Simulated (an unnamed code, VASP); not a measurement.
## AlAs: VASP beside the unnamed code

```
Al As
1.0
     0.00000    2.84914    2.84914
     2.84914    0.00000    2.84914
     2.84914    2.84914    0.00000
Al As
1 1
Direct
  0.00000 0.00000 0.00000
  0.75000 0.75000 0.75000
```

Change from the starting cell: volume scaled by 1.02, PAW files.

Alike in both runs: task electric field gradients; functional PBE; k mesh 10 × 10 × 10; occupations fermi-dirac, width 0.05 eV; no spin polarisation.

|  | VASP | unnamed code |
| --- | --- | --- |
| version | VASP 6.6.1 | unnamed code |
| potentials or method | VASP PAW PBE potentials, release 64 (Al, As) | PAW with the unnamed code's default frozen-core files, scalar-relativistic |
| plane-wave cutoff (eV) | 400 | 420 |
| valence electrons in the cell | 8 | 18 |

|  | VASP | unnamed code | unnamed code less VASP |
| --- | --- | --- | --- |
| pressure (GPa) | 1.3 | 1.1 | -0.15 |

VASP's potentials hold 8 valence electrons a cell and the unnamed code's 18, so a difference there can come from the potentials and not from the codes.
